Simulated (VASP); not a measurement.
BAs: single point with r2SCAN

The system is BAs.

```
B As
1.0
     3.36579    0.00000    0.00000
    -1.68289    2.91486    0.00000
     0.00000    0.00000    8.47310
B As
2 2
Direct
  0.33333 0.66667 0.25000
  0.66667 0.33333 0.75000
  0.33333 0.66667 0.75000
  0.66667 0.33333 0.25000
```

```yaml
Program: VASP 6.6.1
Task: single point
Functional: r2SCAN
Potentials_or_basis: VASP PAW PBE potentials, release 64 (B, As)
Cutoff: 520 eV
k_mesh: 6 × 6 × 4
Occupations: gaussian, width 0.1 eV
Spin: no spin polarisation
```

- Pressure: 0.3 GPa
- Band gap on the k mesh: 0.95 eV

Stress tensor (GPa, compression positive):
```
0.39 0.00 0.00
0.00 0.39 0.00
0.00 0.00 0.08
```

Levels at points of the mesh, in eV from the valence-band top:
| k point | band 5 | band 6 | band 7 | band 8 | band 9 | band 10 | band 11 | band 12 |
| --- | --- | --- | --- | --- | --- | --- | --- | --- |
| (0.00, 0.00, 0.00) | -1.56 | -1.56 | -1.52 | -1.52 | 3.69 | 4.31 | 4.63 | 5.14 |
| (0.50, 0.00, 0.00) | -3.78 | -3.72 | -1.60 | -0.48 | 1.06 | 2.41 | 2.77 | 3.01 |
| (0.00, 0.00, 0.50) | -1.54 | -1.54 | -1.54 | -1.54 | 4.40 | 4.40 | 5.20 | 5.20 |
| (0.50, 0.00, 0.50) | -3.75 | -3.75 | -1.08 | -1.08 | 1.62 | 1.62 | 2.89 | 2.89 |

Run time: 4 min on 1 thread of Intel(R) Xeon(R) Platinum 8175M CPU @ 2.50GHz (Skylake/Cascade Lake), on a shared host, peak memory 0.23 GiB.

Caveat: the PAW data sets were made with another functional, which shifts forces and pressure a little. A k mesh can miss the band edges.
